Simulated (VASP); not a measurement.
## Cu: single point with PBEsol

Cu:

```
Cu
1.0
     0.00000    1.78181    1.78181
     1.78181    0.00000    1.78181
     1.78181    1.78181    0.00000
Cu
1
Cartesian
  0.0000 0.0000 0.0000
```

```
Program                : VASP 6.6.1
Task                   : single point
Functional             : PBEsol
Potentials or basis    : VASP PAW PBE potentials, release 64 (Cu)
Cutoff                 : 600 eV
k mesh                 : 24 × 24 × 24
Occupations            : fermi-dirac, width 0.05 eV
Spin                   : no spin polarisation
Dipole correction      : no
Further INCAR settings : ALGO = Normal; EDIFF = 1e-06; NBANDS = 12
```

- Pressure: 0.8 GPa
- Band gap on the k mesh: zero (an odd number of electrons rules out a gap without spin polarisation)

Levels at points of the mesh, in eV from the Fermi level:
```tsv
k point	band 4	band 5	band 6	band 7	band 8	band 9
(0.00, 0.00, 0.00)	-3.17	-2.28	-2.28	22.91	25.87	25.87
(0.50, 0.00, 0.00)	-1.68	-1.68	-1.18	3.95	21.39	22.68
(0.50, 0.50, 0.00)	-1.52	-1.52	1.41	7.39	13.36	13.36
```

It took 52 s on 1 thread of Intel Xeon 8481C, on a shared host, peak memory 0.18 GiB.

Caveat: the PAW data sets were made with another functional, which shifts forces and pressure a little.
